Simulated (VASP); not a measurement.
A run of VASP 6.6.1:

File INCAR:

```
ALGO     = Normal         # electronic algorithm
EDIFF    = 1E-7           # SCF threshold, eV
EDIFFG   = -0.002         # ionic threshold
ENCUT    = 500            # plane-wave cutoff, eV
GGA      = PE             # functional
GGA_COMPAT= False        
IBRION   = 2              # ionic algorithm
ISIF     = 3              # what is computed and relaxed
ISMEAR   = 0              # smearing method
LASPH    = True           # aspherical terms in the spheres
LCHARG   = False          # write CHGCAR
LREAL    = False          # projectors in reciprocal space
LWAVE    = False          # write WAVECAR
NELM     = 120            # most SCF steps
NELMIN   = 4            
NSW      = 100            # ionic steps
PREC     = Accurate       # precision mode
PSTRESS  = 2410.0       
SIGMA    = 0.03           # smearing width, eV
```

KPOINTS

```
k-points
0
Gamma
  28 28 28
```

File POSCAR:

```
Pt
1.0
    0.0000000000      1.7555491374      1.7555491374
    1.7555491374      0.0000000000      1.7555491374
    1.7555491374      1.7555491374      0.0000000000
Pt
1
Direct
    0.0000000000      0.0000000000      0.0000000000
```

Potentials or basis: VASP PAW PBE potentials, release 64 (Pt).

Run with:

```console
$ cat potpaw_PBE.64/Pt/POTCAR > POTCAR
$ mpirun -np 1 vasp_std > vasp.out
```

Hardware: 1 thread of Intel Xeon 8481C, on a shared host.

**Question.** Estimate the wall time of this run.

**Answer.** It took 2.7 min on 1 thread of Intel Xeon 8481C, on a shared host, peak memory 0.19 GiB. Counts: scf iterations 36, k points 624, ion steps 6.
